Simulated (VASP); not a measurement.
# Mg3Te2O (Immm) in VASP: single point with PBE

Aim: the single point of Mg3Te2O with PBE.

Everything below comes from runs of VASP 6.6.1. Logs are shortened: lines on timing, memory, paths and dates and some standing lists are left out, and cuts for length are marked.

### 1 The cell of the first run

The structure is orthorhombic, space group Immm (No. 71). The conventional cell has a = 3.680 Å, b = 5.556 Å, c = 12.185 Å, α = 90.00°, β = 90.00°, γ = 90.00°. Mg (site symmetry mm2) has 2 O at 2.31 Å and 1 Mg at 2.80 Å and 4 Te at 2.87 to 3.16 Å within 3.2 Å. Within 3.7 Å of Mg (site symmetry mmm) lie 2 O at 2.78 Å and 4 Te at 2.81 Å and 10 Mg at 3.61 to 3.68 Å. Te (site symmetry mm2) has 6 Mg at 2.81 to 3.16 Å and 6 Te at 3.68 to 3.81 Å and 5 O at 3.95 to 3.97 Å within 4.0 Å. Within 3.1 Å of O (site symmetry mmm) lie 6 Mg at 2.31 to 2.78 Å.

### 2 Single point, PBE

INCAR

```
SYSTEM = Mg3Te2O
PREC = Accurate ; ENCUT = 600
EDIFF = 1E-6 ; ISMEAR = 0
SIGMA = 0.15 ; LREAL = .False.
LASPH = .True. ; NELM = 120
ALGO = Normal ; ISIF = 2
LWAVE = .False. ; LCHARG = .False.
GGA = PE ; NBANDS = 21
GGA_COMPAT = .False.
```

KPOINTS

```
Automatic mesh
0
Gamma
  4 4 4
  0 0 0
```

POSCAR

```
Mg3Te2O
1.0
   -1.8399463199      2.7779211185      6.0924957966
    1.8399463199     -2.7779211185      6.0924957966
    1.8399463199      2.7779211185     -6.0924957966
Mg Te O
3 2 1
Direct
    0.8852967521      0.3852967521      0.5000000000
    0.1147032479      0.6147032479      0.5000000000
    0.5000000000      0.0000000000      0.5000000000
    0.6739773146      0.6739773146      0.0000000000
    0.3260226854      0.3260226854      0.0000000000
    0.0000000000      0.0000000000      0.0000000000
```

Potentials or basis: VASP PAW PBE potentials, release 64 (Mg, Te, O).

The run is started by

```
$ cat potpaw_PBE.64/Mg/POTCAR potpaw_PBE.64/Te/POTCAR potpaw_PBE.64/O/POTCAR > POTCAR
$ mpirun -np 1 vasp_std > vasp.out
```

OUTCAR:

```text
SYSTEM = Mg3Te2O
   PREC = Accurate
   ENCUT = 600
   EDIFF = 1E-6
   ISMEAR = 0
   LREAL = .False.
   LASPH = .True.
   NELM = 120
   ISIF = 2
   GGA = PE

 ion  position               nearest neighbor table
   1  0.885  0.385  0.500-   6 2.31   6 2.31   2 2.80   5 2.87   5 2.87   4 3.16   4 3.16   3 3.61
                             3 3.61   3 3.61   3 3.61
   2  0.115  0.615  0.500-   6 2.31   6 2.31   1 2.80   4 2.87   4 2.87   5 3.16   5 3.16   3 3.61
                             3 3.61   3 3.61   3 3.61
   3  0.500  0.000  0.500-   6 2.78   6 2.78   4 2.81   4 2.81   5 2.81   5 2.81   2 3.61   2 3.61
                             2 3.61   1 3.61   1 3.61   1 3.61   2 3.61   1 3.61
   4  0.674  0.674  0.000-   3 2.81   3 2.81   2 2.87   2 2.87   1 3.16   1 3.16
   5  0.326  0.326  0.000-   3 2.81   3 2.81   1 2.87   1 2.87   2 3.16   2 3.16
   6  0.000  0.000  0.000-   2 2.31   1 2.31   2 2.31   1 2.31   3 2.78   3 2.78

  LATTYP: Found a body centered orthorhombic cell.
 ALAT       =     3.6798926398
 B/A-ratio  =     1.5097837847
 C/A-ratio  =     3.3112356218

  Lattice vectors:

 A1 = (  -1.8399463199,   2.7779211185,   6.0924957966)
 A2 = (   1.8399463199,  -2.7779211185,   6.0924957966)
 A3 = (   1.8399463199,   2.7779211185,  -6.0924957966)

Analysis of symmetry for initial positions (statically):
=====================================================================
 Subroutine PRICEL returns:
 Original cell was already a primitive cell.

 Routine SETGRP: Setting up the symmetry group for a
 body centered orthorhombic supercell.

 Subroutine GETGRP returns: Found  8 space group operations
 (whereof  8 operations were pure point group operations)
 out of a pool of  8 trial point group operations.

The static configuration has the point symmetry D_2h.

Analysis of symmetry for dynamics (positions and initial velocities):
=====================================================================
 Subroutine PRICEL returns:
 Original cell was already a primitive cell.

 Routine SETGRP: Setting up the symmetry group for a
 body centered orthorhombic supercell.

 Subroutine GETGRP returns: Found  8 space group operations
 (whereof  8 operations were pure point group operations)
 out of a pool of  8 trial point group operations.

The dynamic configuration has the point symmetry D_2h.

 Subroutine INISYM returns: Found  8 space group operations
 (whereof  8 operations are pure point group operations),
 and found     1 'primitive' translations

----------------------------------------------------------------------------------------

                                     Primitive cell

  volume of cell :     124.5605

  direct lattice vectors                    reciprocal lattice vectors
    -1.839946320  2.777921119  6.092495797     0.000000000  0.179990712  0.082068173
     1.839946320 -2.777921119  6.092495797     0.271747058  0.000000000  0.082068173
     1.839946320  2.777921119 -6.092495797     0.271747058  0.179990712  0.000000000

  length of vectors
     6.944116447  6.944116447  6.944116447     0.197817698  0.283869070  0.325949567

  position of ions in fractional coordinates (direct lattice)
     0.885296752  0.385296752  0.500000000
     0.114703248  0.614703248  0.500000000
     0.500000000  0.000000000  0.500000000
     0.673977315  0.673977315  0.000000000
     0.326022685  0.326022685  0.000000000
     0.000000000  0.000000000  0.000000000

  ion indices of the primitive-cell ions
   primitive index   ion index
                 1           1
                 2           2
                 3           3
                 4           4
                 5           5
                 6           6

----------------------------------------------------------------------------------------

 KPOINTS: Automatic mesh

Automatic generation of k-mesh.
 Grid dimensions read from file:
 generate k-points for:    4    4    4

 Generating k-lattice:

  Cartesian coordinates                     Fractional coordinates (reciprocal lattice)
     0.000000000  0.044997678  0.020517043     0.250000000  0.000000000  0.000000000
     0.067936765  0.000000000  0.020517043     0.000000000  0.250000000  0.000000000
     0.067936765  0.044997678  0.000000000     0.000000000  0.000000000  0.250000000

  Length of vectors
     0.049454424  0.070967267  0.081487392

  Shift w.r.t. Gamma in fractional coordinates (k-lattice)
     0.000000000  0.000000000  0.000000000

 Subroutine IBZKPT returns following result:
 ===========================================

 Found     18 irreducible k-points:

 Following reciprocal coordinates:
            Coordinates               Weight
  0.000000  0.000000  0.000000      1.000000
  0.250000  0.000000  0.000000      4.000000
  0.500000  0.000000  0.000000      2.000000
 -0.000000  0.250000  0.000000      4.000000
  0.250000  0.250000  0.000000      8.000000
  0.500000  0.250000  0.000000      8.000000
[... 10 lines left out ...]
 -0.250000 -0.250000  0.250000      2.000000
  0.500000  0.500000  0.500000      1.000000
   k-points           NKPTS =     18   k-points in BZ     NKDIM =     18   number of bands    NBANDS=     21
   number of dos      NEDOS =    301   number of ions     NIONS =      6
   total plane-waves  NPLWV = 175616
   dimension x,y,z NGX =    56 NGY =   56 NGZ =   56
   dimension x,y,z NGXF=   112 NGYF=  112 NGZF=  112
   ions per type =               3   2   1
   NGX,Y,Z   is equivalent  to a cutoff of  13.41, 13.41, 13.41 a.u.
   NGXF,Y,Z  is equivalent  to a cutoff of  26.81, 26.81, 26.81 a.u.
 SYSTEM =  Mg3Te2O
   PREC   = accura    normal or accurate (medium, high low for compatibility)
   ISTART =      0    job   : 0-new  1-cont  2-samecut
   ICHARG =      2    charge: 1-file 2-atom 10-const
   ISPIN  =      1    spin polarized calculation?
   LNONCOLLINEAR =      F non collinear calculations
   LSORBIT =      F    spin-orbit coupling
   LASPH  =      T    aspherical Exc in radial PAW
   ENCUT  =  600.0 eV  44.10 Ry    6.64 a.u.  13.87 13.87 13.87*2*pi/ulx,y,z
   NELM   =    120;   NELMIN=  2; NELMDL= -5     # of ELM steps
   EDIFF  = 0.1E-05   stopping-criterion for ELM
   LREAL  =      F    real-space projection
   EDIFFG = 0.1E-04   stopping-criterion for IOM
   NSW    =      0    number of steps for IOM
   IBRION =     -1    ionic relax: 0-MD 1-quasi-New 2-CG
   NFREE  =      0    steps in history (QN), initial steepest desc. (CG)
   ISIF   =      2    stress and relaxation
   ISYM   =      2    0-nonsym 1-usesym 2-fastsym
   POTIM  = 0.5000    time-step for ionic-motion
   TEBEG  =    0.0;   TEEND  =   0.0 temperature during run
   PSTRESS=    0.0 pullay stress
   NELECT =      24.0000    total number of electrons
   NUPDOWN=      -1.0000    fix difference up-down
   EMIN   =  10.00;   EMAX   =-10.00  energy-range for DOS
   EFERMI =   0.00;   METHOD = LEGACY
   ISMEAR =     0;   SIGMA  =   0.15  broadening in eV -4-tet -1-fermi 0-gaus
   EFERMI_NEDOS =   21; number of points for ismear=-14 and -15
   IALGO  =     38    algorithm
   IMIX   =      4    mixing-type and parameters
     AMIX     =   0.40;   BMIX     =  1.00
     AMIX_MAG =   1.60;   BMIX_MAG =  1.00
  volume/ion in A,a.u.               =      20.76       140.10
  Fermi-wavevector in a.u.,A,eV,Ry     =   0.945551  1.786833 12.164526  0.894067
  Thomas-Fermi vector in A             =   2.073464
   LORBIT       =      0    0 simple, 1 ext, 2 COOP (PROOUT), +10 PAW based schemes
   GGA     = PE    functional components
   LHFCALC =     F    Hartree Fock is set to
   AEXX    =    0.0000 exact exchange contribution
   IVDW    =     0    specifies the selected vdW correction
   LEPSILON=     F    determine dielectric tensor
   LRPA    =     F    only Hartree local field effects (RPA)
 non-spin polarized calculation
 Gauss-broadening in eV      SIGMA  =   0.15
  energy-cutoff  :      600.00
  volume of cell :      124.56
 maximum number of plane-waves:      4185
   NGX = 27   NGY = 27   NGZ = 27

 number of electron      24.0000001 magnetization

 Free energy of the ion-electron system (eV)
  ---------------------------------------------------
  ext. energy  EPLUGINS =         0.00000000
  ---------------------------------------------------
  free energy    TOTEN  =       -22.08670616 eV

  energy without entropy =      -22.07315621  energy(sigma->0) =      -22.07993118

 E-fermi :   5.9317     XC(G=0):  -9.4145

 val. band max:        5.9051975425   @ k =  -0.0000   0.5000   0.0000
 cond. band min:       5.9683279002   @ k =  -0.2500  -0.2500   0.2500
 fundamental gap:      0.0631303576
 Fermi energy:         5.9317252347

 k-point     1 :       0.0000    0.0000    0.0000
  band No.  band energies     occupation
      1     -12.3405      2.00000
      2      -6.8525      2.00000
      3      -5.3922      2.00000
      4       0.4555      2.00000
      5       0.7395      2.00000
      6       1.0523      2.00000
[... 13 lines left out ...]
     20      11.6089      0.00000
     21      12.3532      0.00000

 k-point     2 :       0.2500    0.0000    0.0000
  band No.  band energies     occupation
      1     -12.3357      2.00000
      2      -6.6886      2.00000
      3      -5.6274      2.00000
      4      -0.1579      2.00000
      5       0.2361      2.00000
      6       1.7356      2.00000
[... 13 lines left out ...]
     20      11.8224      0.00000
     21      11.8361      0.00000

 k-point     3 :       0.5000    0.0000    0.0000
  band No.  band energies     occupation
      1     -12.3310      2.00000
      2      -6.3487      2.00000
      3      -6.0463      2.00000
      4      -0.4772      2.00000
      5       0.5272      2.00000
      6       1.2864      2.00000
[... 13 lines left out ...]
     20      11.4864      0.00000
     21      11.8042      0.00000

 k-point     4 :      -0.0000    0.2500    0.0000
  band No.  band energies     occupation
      1     -12.2788      2.00000
      2      -6.3672      2.00000
      3      -5.1868      2.00000
      4       0.4507      2.00000
      5       1.0254      2.00000
      6       1.2422      2.00000
[... 13 lines left out ...]
     20      11.5377      0.00000
     21      11.8091      0.00000

 k-point     5 :       0.2500    0.2500    0.0000
  band No.  band energies     occupation
      1     -12.2752      2.00000
      2      -6.1722      2.00000
      3      -5.4238      2.00000
      4       0.1597      2.00000
      5       0.6129      2.00000
      6       1.2044      2.00000
[... 13 lines left out ...]
     20      11.7983      0.00000
     21      11.9226      0.00000

 k-point     6 :       0.5000    0.2500    0.0000
  band No.  band energies     occupation
      1     -12.2723      2.00000
      2      -5.9321      2.00000
      3      -5.6587      2.00000
      4       0.0387      2.00000
      5       0.3599      2.00000
      6       1.0465      2.00000
[... 13 lines left out ...]
     20      11.2532      0.00000
     21      12.1533      0.00000

 k-point     7 :      -0.2500    0.2500    0.0000
  band No.  band energies     occupation
      1     -12.2759      2.00000
      2      -6.2569      2.00000
      3      -5.2871      2.00000
      4       0.5097      2.00000
      5       0.5706      2.00000
      6       0.6302      2.00000
[... 13 lines left out ...]
     20      11.7329      0.00000
     21      12.7407      0.00000
[... 147 lines left out ...]
      1     -12.2773      2.00000
      2      -6.2334      2.00000
      3      -5.4204      2.00000
      4       0.4779      2.00000
      5       0.8909      2.00000
      6       1.1774      2.00000
[... 13 lines left out ...]
     20      11.2162      0.00000
     21      12.4808      0.00000

 k-point    15 :       0.2500   -0.2500    0.2500
  band No.  band energies     occupation
      1     -12.3310      2.00000
      2      -6.3450      2.00000
      3      -6.0511      2.00000
      4      -0.3003      2.00000
      5       0.1327      2.00000
      6       1.6452      2.00000
[... 13 lines left out ...]
     20      11.4581      0.00000
     21      11.5657      0.00000

 k-point    16 :       0.5000   -0.2500    0.2500
  band No.  band energies     occupation
      1     -12.3340      2.00000
      2      -6.5425      2.00000
      3      -5.8732      2.00000
      4      -0.0589      2.00000
      5       0.6972      2.00000
      6       1.3537      2.00000
[... 13 lines left out ...]
     20      11.7400      0.00000
     21      11.9245      0.00000

 k-point    17 :      -0.2500   -0.2500    0.2500
  band No.  band energies     occupation
      1     -12.3387      2.00000
      2      -6.7748      2.00000
      3      -5.5650      2.00000
      4       0.5075      2.00000
      5       0.5099      2.00000
      6       1.4257      2.00000
[... 13 lines left out ...]
     20      12.1643      0.00000
     21      12.4649      0.00000

 k-point    18 :       0.5000    0.5000    0.5000
  band No.  band energies     occupation
      1     -12.3370      2.00000
      2      -6.6728      2.00000
      3      -5.7569      2.00000
      4       0.3125      2.00000
      5       0.9386      2.00000
      6       1.5612      2.00000
[... 13 lines left out ...]
     20      12.0646      0.00000
     21      12.3367      0.00000

------------------------ aborting loop because EDIFF is reached ----------------------------------------

  FORCE on cell =-STRESS in cart. coord.  units (eV):
  Direction    XX          YY          ZZ          XY          YZ          ZX
  --------------------------------------------------------------------------------------
  -------------------------------------------------------------------------------------
  Total        0.1572220     -0.2711324      0.2654569      0.0000000      0.0000000      0.0000000
  in kB        2.0222902     -3.4874798      3.4144778      0.0000000      0.0000000      0.0000000
  external PRESSURE =       0.6497627 kB  Pullay stress =       0.0000000 kB

 VOLUME and BASIS-vectors are now :
 -----------------------------------------------------------------------------
  energy-cutoff  :      600.00
  volume of cell :      124.56
      direct lattice vectors                 reciprocal lattice vectors
    -1.839946320  2.777921119  6.092495797     0.000000000  0.179990712  0.082068173
     1.839946320 -2.777921119  6.092495797     0.271747058  0.000000000  0.082068173
     1.839946320  2.777921119 -6.092495797     0.271747058  0.179990712  0.000000000

 POSITION                                       TOTAL-FORCE (eV/Angst)
 -----------------------------------------------------------------------------------
      0.00000      2.77792      4.69484         0.000000      0.000000      0.029989
      1.83995      0.00000      1.39766        -0.000000     -0.000000     -0.029989
      0.00000      2.77792      0.00000        -0.000000     -0.000000     -0.000000
      0.00000      0.00000      8.21241        -0.000000     -0.000000     -0.008011
      0.00000      0.00000      3.97258        -0.000000      0.000000      0.008011
      0.00000      0.00000      0.00000        -0.000000     -0.000000     -0.000000
 -----------------------------------------------------------------------------------
    total drift:                                0.000000     -0.000000      0.000000

  FREE ENERGIE OF THE ION-ELECTRON SYSTEM (eV)
  ---------------------------------------------------
  free  energy   TOTEN  =       -22.0867061609 eV

  energy  without entropy=      -22.0731562080  energy(sigma->0) =      -22.07993118
```

It took 1.8 min on 1 thread of Intel Xeon 8481C, shared host; peak memory 0.45 GiB.

What came out:

```yaml
Free_energy: -22.0867 eV
Pressure: 0.1 GPa
Largest_force: 0.030 eV/Å
Band_gap_on_the_k_mesh: zero (bands 12 and 13 overlap by 0.14 eV)
```

Forces on the atoms (eV/Å):
```
Mg   0.000  0.000  0.030
Mg   0.000  0.000 -0.030
Mg   0.000  0.000  0.000
Te   0.000  0.000 -0.008
Te   0.000  0.000  0.008
O    0.000  0.000  0.000
```

Caveat: the k points lie up to 0.45 Å⁻¹ apart; semilocal functionals underestimate gaps, and a narrow one can read as zero; spin-orbit coupling is left out, which moves the levels of the heavy elements.

The gap in the log of VASP goes by the Fermi energy; the results here count the filled bands.